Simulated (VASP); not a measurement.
**Sr: single point with PBE**

Crystal: Sr.

```xyz
1
Lattice="3.8632 0.0000 0.0000 -1.9316 3.3456 0.0000 0.0000 0.0000 3.5748" Properties=species:S:1:pos:R:3 pbc="T T T"
Sr    0.0000    0.0000    0.0000
```

This isn't the form of Sr at room conditions, which is fcc.

* Program: VASP 6.6.1
* Task: single point
* Functional: PBE
* Potentials or basis: VASP PAW PBE potentials, release 64 (Sr_sv)
* Cutoff: 500 eV
* k mesh: 11 × 11 × 10
* Occupations: fermi-dirac, width 0.05 eV
* Spin: no spin polarisation

```yaml
Pressure: 2.2 GPa
Band_gap_on_the_k_mesh: zero (bands 5 and 6 overlap by 0.42 eV)
```

Levels at points of the mesh, in eV from the Fermi level:
```tsv
k point	band 3	band 4	band 5	band 6	band 7	band 8
(0.00, 0.00, 0.00)	-18.26	-18.19	-3.74	0.76	2.52	2.52
(0.00, 0.00, 0.50)	-18.21	-18.21	-1.24	0.00	3.16	3.16
```

Run time: 47 s on 1 thread of Intel(R) Xeon(R) Processor (Emerald Rapids) (shared host), peak memory 0.18 GiB.
